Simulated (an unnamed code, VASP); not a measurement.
**Two plane-wave programs on P**

```xyz
4
Lattice="3.2962 0.0000 0.0000 0.0000 4.4391 0.0000 0.0000 0.0000 30.3377" Properties=species:S:1:pos:R:3 pbc="T T T"
P     0.0000    2.5858   14.1073
P     1.6481    4.0729   14.1073
P     1.6481    0.3662   16.2304
P     0.0000    1.8533   16.2304
```

Alike in both runs: functional PBE; dispersion D3(BJ); k mesh 10 × 8 × 1; occupations gaussian, width 0.02 eV; no spin polarisation.

The unnamed code relaxed the structure, and its values are those at the end. VASP's run is a single point on that final structure, the one shown.

```csv
,VASP,unnamed code
version,VASP 6.6.1,unnamed code
potentials or method,"VASP PAW PBE potentials, release 64 (P)","scalar-relativistic, plane waves, PAW"
plane-wave cutoff (eV),520,420
valence electrons in the cell,20,20
```

The unnamed code gave:

| Quantity | Value |
| --- | --- |
| gap on the k mesh at the Fermi level (eV) | 0.73 |
| least direct gap on the mesh (eV) | 0.73 |
| rms of the force components (eV/Å) | 0.000 |

Task: Estimate VASP's values.

Result: gap on the k mesh at the Fermi level (eV): 0.75; least direct gap on the mesh (eV): 0.75; rms of the force components (eV/Å): 0.030.

Cost of the runs:

- unnamed code: 5.5 min of wall time on 1 thread of an Intel Xeon at 2.5 GHz (Skylake/Cascade Lake), started by `dft run input.yaml --threads 1 --pin off --max-ram 2560MiB --backend cpu --events-out ev --progress --plain --runs-dir out`.

Each time is that of a single run on a shared host, so it is rough. The unnamed code's time covers its whole relaxation, of 10 steps. The unnamed code was a development build. These times show the scale of the cost.
